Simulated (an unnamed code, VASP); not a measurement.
Two plane-wave programs on ZrSi2

INCAR

```
SYSTEM = ZrSi2
ALGO     = Normal         ! electronic algorithm
EDIFF    = 1E-6           ! SCF threshold, eV
ENCUT    = 520            ! plane-wave cutoff, eV
GGA      = PS             ! functional
ISIF     = 2              ! what is computed and relaxed
ISMEAR   = 0              ! smearing method
LASPH    = .TRUE.         ! aspherical terms in the spheres
LCHARG   = .FALSE.        ! write CHGCAR
LREAL    = .FALSE.        ! projectors in reciprocal space
LWAVE    = .FALSE.        ! write WAVECAR
NBANDS   = 29             ! bands
NELM     = 60             ! most SCF steps
PREC     = Accurate       ! precision mode
SIGMA    = 0.15           ! smearing width, eV
```

Contents of KPOINTS:

```
k-points
0
G
  14 14 14
  0 0 0
```

Contents of POSCAR:

```
ZrSi2
1.0
    1.8095723370     -7.1737008423      0.0000000000
    1.8095723370      7.1737008423      0.0000000000
    0.0000000000      0.0000000000      3.5470626083
Zr Si
2 4
Direct
    0.8952826020      0.1047173980      0.7500000000
    0.1047173980      0.8952826020      0.2500000000
    0.5539585034      0.4460414966      0.7500000000
    0.4460414966      0.5539585034      0.2500000000
    0.2502317899      0.7497682101      0.7500000000
    0.7497682101      0.2502317899      0.2500000000
```

Input for the unnamed code:

```yaml
crystal:
  lattice:
    - [1.809572337, -7.1737008423, 0.0]
    - [1.809572337, 7.1737008423, 0.0]
    - [0.0, 0.0, 3.5470626083]
  atoms:
    - { symbol: Zr, position: [0.895282602, 0.104717398, 0.75] }
    - { symbol: Zr, position: [0.104717398, 0.895282602, 0.25] }
    - { symbol: Si, position: [0.5539585034, 0.4460414966, 0.75] }
    - { symbol: Si, position: [0.4460414966, 0.5539585034, 0.25] }
    - { symbol: Si, position: [0.2502317899, 0.7497682101, 0.75] }
    - { symbol: Si, position: [0.7497682101, 0.2502317899, 0.25] }
basis:
  ecutwfc: 420
kpoints:
  mp_grid: { grid: [14, 14, 14] }
hamiltonian:
  xc: pbesol
scf:
  occupations: { method: gaussian, width: 0.15 }
output:
  forces: true
  stress: true
  eigenvalues: true
```

Change from the starting cell: strain -0.015 along x and y, -0.030 along z, atoms carried along.

Alike in both runs: task single point; functional PBEsol; k mesh 14 × 14 × 14; occupations gaussian, width 0.15 eV; no spin polarisation.

|  | VASP | unnamed code |
| --- | --- | --- |
| version | VASP 6.6.1 | unnamed code |
| potentials or method | VASP PAW PBE potentials, release 64 (Zr_sv, Si) | scalar-relativistic, plane waves, PAW |
| plane-wave cutoff (eV) | 520 | 420 |
| valence electrons in the cell | 40 | 40 |

|  | VASP | unnamed code | unnamed code less VASP |
| --- | --- | --- | --- |
| gap on the k mesh at the Fermi level (eV) | none | none | - |
| pressure (GPa) | 10.2 | 10.0 | -0.24 |
| traceless stress, the component that is largest in VASP (GPa) | 3.30 | 3.27 | -0.026 |
| rms of the force components (eV/Å) | 0.070 | 0.071 | +0.0007 |

VASP's potentials were made for PBE, not for PBEsol. Atom by atom the forces differ by 0.001 eV/Å (rms over components). A gap of «none» marks a metal or a gap that the smearing closes. The functional is the same, so the differences come from potentials, cutoffs and numerics.

Cost of the runs:

- unnamed code: 24 s of wall time on 2 threads of an Intel Xeon Platinum 8375C (Ice Lake), started by `dft run input.yaml --threads 2 --pin off --max-ram 5120MiB --backend cpu --events-out ev --progress --plain --runs-dir out`.

Each time is that of a single run on a shared host, so it is rough. A time includes anything else that the run computed. The unnamed code was a development build.
